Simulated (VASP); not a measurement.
A run of VASP 6.6.1 is set up as follows.

The input INCAR:

```
PREC = Accurate ; ENCUT = 500
EDIFF = 1E-6 ; ISMEAR = -1
SIGMA = 0.05 ; LREAL = F
LASPH = T ; NELM = 120
ALGO = Normal ; ISIF = 2
LWAVE = F ; LCHARG = T
GGA = PE ; LELF = T
LVHAR = T ; NBANDS = 16
GGA_COMPAT = F
```

KPOINTS

```
regular mesh
0
Gamma
  6 6 6
```

File POSCAR:

```
GaP
1.0
   -0.0045420833      2.7252500000      2.7252500000
    2.7252500000     -0.0045420833      2.7252500000
    2.7207079167      2.7207079167      0.0000000000
Ga P
1 1
Direct
    0.0000000000      0.0000000000      0.0000000000
    0.2500000000      0.2500000000      0.2500000000
```

Potentials or basis: VASP PAW PBE potentials, release 64 (Ga_d, P).

The run is started by

```sh
$ cat potpaw_PBE.64/Ga_d/POTCAR potpaw_PBE.64/P/POTCAR > POTCAR
$ mpirun -np 1 vasp_std > vasp.out
```

Problem. Predict the pressure.

Solution. 2.4 GPa.

Problem. Predict the largest force.

Solution. 0.026 eV/Å.

Stress tensor (GPa, compression positive):
```
2.44 0.30 0.00
0.30 2.44 0.00
0.00 0.00 2.44
```

Timing: the PBE single point behind this (2 atoms in its input) took 59 s (wall time) on one MPI rank of AMD EPYC 7R13. The host was shared, so the time is rough.
